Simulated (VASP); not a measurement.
Input of a VASP 6.6.1 run:

File POSCAR:

```
ZnS
1.0
    3.8067217473      0.0000000000      0.0000000000
   -1.9033608736      3.2967177383      0.0000000000
    0.0000000000      0.0000000000      6.2457351521
Zn S
2 2
Direct
    0.2742273584      0.6666666667      0.0774372356
    0.6666666667      0.3333333333      0.5053880710
    0.3333333333      0.6666666667      0.3796119290
    0.6666666667      0.3333333333      0.8796119290
```

Contents of INCAR.step1:

```
SYSTEM = ZnS
PREC = Accurate ; ENCUT = 520
ISMEAR = 0 ; SIGMA = 0.05
LREAL = .FALSE. ; LASPH = .TRUE.
NELM = 100 ; NBANDS = 26
GGA = PE ; ALGO = Normal
EDIFF = 1E-4 ; LWAVE = .TRUE.
LCHARG = .FALSE.
```

Contents of INCAR.step2:

```
SYSTEM = ZnS
PREC = Accurate ; ENCUT = 520
EDIFF = 1E-6 ; ISMEAR = 0
SIGMA = 0.05 ; LREAL = .FALSE.
LASPH = .TRUE. ; NELM = 100
ALGO = Normal ; ISIF = 2
LWAVE = .FALSE. ; LCHARG = .FALSE.
METAGGA = R2SCAN ; LMIXTAU = .TRUE.
NBANDS = 26 ; ISTART = 1
```

KPOINTS

```
Automatic mesh
0
G
  6 6 4
  0 0 0
```

Potentials or basis: VASP PAW PBE potentials, release 64 (Zn, S).

Command:

```console
$ cat potpaw_PBE.64/Zn/POTCAR potpaw_PBE.64/S/POTCAR > POTCAR
$ cp INCAR.step1 INCAR
$ mpirun -np 1 vasp_std > vasp.out
$ cp INCAR.step2 INCAR
$ mpirun -np 1 vasp_std > vasp.out
```

(1) Estimate the band gap on the k mesh.

(2) What does it give for the pressure?

(3) Predict the largest force.

Results:

(1) 1.96 eV.

(2) 6.3 GPa.

(3) 8.174 eV/Å.

Caveat: the cell differs from its parent crystal (atom 1 (Zn) moved by (-0.225, +0.450) A along x and z); the stress differs along the axes, from -1 to 21 GPa; the PAW data sets were made with another functional, which shifts forces and pressure a little.

Cost: the r2SCAN single point behind this (4 atoms in its input) took 8.5 min on one MPI rank of virtual AMD Turin. The host was shared with other jobs.
